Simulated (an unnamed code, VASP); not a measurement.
# Ag: VASP beside the unnamed code

```
Ag
1.0
    -1.59132    1.59132    1.59132
     1.59132   -1.59132    1.59132
     1.59132    1.59132   -1.59132
Ag
1
Direct
  0.00000 0.00000 0.00000
```

Alike in both runs: functional LDA; k mesh 16 × 16 × 16; occupations fermi-dirac, width 0.15 eV; no spin polarisation.

The unnamed code relaxed the structure, and its values are those at the end. VASP's run is a single point on that final structure, the one shown.

|  | VASP | unnamed code |
| --- | --- | --- |
| version | VASP 6.6.1 | unnamed code |
| potentials or method | VASP PAW LDA potentials, release 64 (Ag) | scalar-relativistic, plane waves, PAW |
| plane-wave cutoff (eV) | 500 | 420 |
| valence electrons in the cell | 11 | 19 |

|  | VASP | unnamed code | unnamed code less VASP |
| --- | --- | --- | --- |
| gap on the k mesh at the Fermi level (eV) | none | none | - |
| pressure (GPa) | 0.2 | 0.0 | -0.19 |

LDA's correlation is that of Perdew and Zunger in VASP and of Perdew and Wang (1992) in the unnamed code. A gap of «none» marks a metal or a gap that the smearing closes. VASP's potentials hold 11 valence electrons a cell and the unnamed code's 19, so a difference there can come from the potentials and not from the codes.

Cost of the runs:

|  | VASP | unnamed code |
| --- | --- | --- |
| wall time | not given | 3.6 s |
| run on | 1 core | 4 threads |
| processor | Intel Xeon 8259CL | Arm Neoverse N1 |
| launch command | `mpirun -np 1 vasp_std > vasp.out` | `dft run input.yaml --threads 4 --pin off --max-ram 10240MiB --backend cpu --events-out ev --progress --plain --runs-dir out` |

Each run was timed once on a shared host, so it is rough. The unnamed code's time covers its whole relaxation, of 4 steps. The unnamed code was a development build. These times show the scale of the cost.
